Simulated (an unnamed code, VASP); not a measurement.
# Si2Sb5Se in VASP and in the unnamed code

```
Si Sb Se
1.0
    -5.11456    5.11456    2.69861
     5.11456   -5.11456    2.69861
     5.11456    5.11456   -2.69861
Si Sb Se
2 5 1
Direct
  0.00000 0.00000 0.00000
  0.75000 0.25000 0.50000
  0.88896 0.14295 0.25398
  0.88896 0.63498 0.74602
  0.85705 0.11104 0.74602
  0.36502 0.11104 0.25398
  0.25000 0.75000 0.50000
  0.50000 0.50000 0.00000
```

Alike in both runs: functional PBE; k mesh 3 × 3 × 3; occupations gaussian, width 0.2 eV; no spin polarisation.

The unnamed code relaxed the structure, and its values are those at the end. VASP's run is a single point on that final structure, the one shown.

|  | VASP | unnamed code |
| --- | --- | --- |
| version | VASP 6.6.1 | unnamed code |
| potentials or method | VASP PAW PBE potentials, release 64 (Si, Sb, Se) | scalar-relativistic, plane waves, PAW |
| plane-wave cutoff (eV) | 520 | 420 |
| valence electrons in the cell | 39 | 99 |

The unnamed code gave:

```
gap on the k mesh at the Fermi level (eV) : none
pressure (GPa)                            : 0.4
rms of the force components (eV/Å)        : 0.004
```

Question: What did VASP give for the same quantities?

Answer: gap on the k mesh at the Fermi level (eV): none; pressure (GPa): 0.4; rms of the force components (eV/Å): 0.006.

A gap of «none» marks a metal or a gap that the smearing closes. With one functional, cell and mesh, what is left measures potentials, basis and numerics. VASP's potentials hold 39 valence electrons a cell and the unnamed code's 99, so a difference there can come from the potentials and not from the codes.

The k mesh is coarse, so the values compare programs but aren't converged. Spin-orbit coupling is off throughout.

Time and hardware:

- unnamed code: 127 s of wall time on 1 thread of an Intel Xeon Platinum 8488C (Sapphire Rapids), started by `dft run input.yaml --threads 1 --pin off --max-ram 2560MiB --backend cpu --events-out ev --progress --plain --runs-dir out`.

Each run was timed once on a host shared with other jobs, which can slow it. The unnamed code's time covers its whole relaxation, of 15 steps. The unnamed code was a development build. These times show the scale of the cost.
